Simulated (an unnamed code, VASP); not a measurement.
Two plane-wave programs on AlInAsP3

```
CELL_PARAMETERS angstrom
3.67032 0.00000 0.00000
0.00000 3.67032 0.00000
0.00000 0.00000 8.61252
ATOMIC_POSITIONS crystal
Al 0.00000 0.00000 0.74548
In 0.50000 0.50000 0.61440
P 0.00000 0.00000 0.02657
P 0.50000 0.50000 0.02486
P 0.50000 0.50000 0.29461
As 0.00000 0.00000 0.32310
```

Alike in both runs: functional PBE; k mesh 4 × 4 × 4; occupations gaussian, width 0.1 eV; no spin polarisation.

The unnamed code relaxed the structure, and its values are those at the end. VASP's run is a single point on that final structure, the one shown.

|  | VASP | unnamed code |
| --- | --- | --- |
| version | VASP 6.6.1 | unnamed code |
| potentials or method | VASP PAW PBE potentials, release 64 (Al, In_d, P, As) | scalar-relativistic, plane waves, PAW |
| plane-wave cutoff (eV) | 500 | 420 |
| valence electrons in the cell | 36 | 46 |

|  | VASP | unnamed code | unnamed code less VASP |
| --- | --- | --- | --- |
| gap on the k mesh at the Fermi level (eV) | none | none | - |
| pressure (GPa) | 0.1 | 0.1 | +0.04 |
| rms of the force components (eV/Å) | 0.018 | 0.011 | -0.0072 |

A gap of «none» marks a metal or a gap that the smearing closes. VASP's potentials hold 36 valence electrons a cell and the unnamed code's 46, so a difference there can come from the potentials and not from the codes.

The k mesh is coarse, so the values compare programs but aren't converged.

Cost of the runs:

- unnamed code: 7.0 min of wall time on 1 thread of an Intel Xeon at 2.5 GHz (Skylake/Cascade Lake), started by `dft run input.yaml --threads 1 --pin off --max-ram 2560MiB --backend cpu --events-out ev --progress --plain --runs-dir out`.

Each time is that of a single run on a host shared with other jobs, which can slow it. The unnamed code's time covers its whole relaxation, of 25 steps. The unnamed code was a development build.
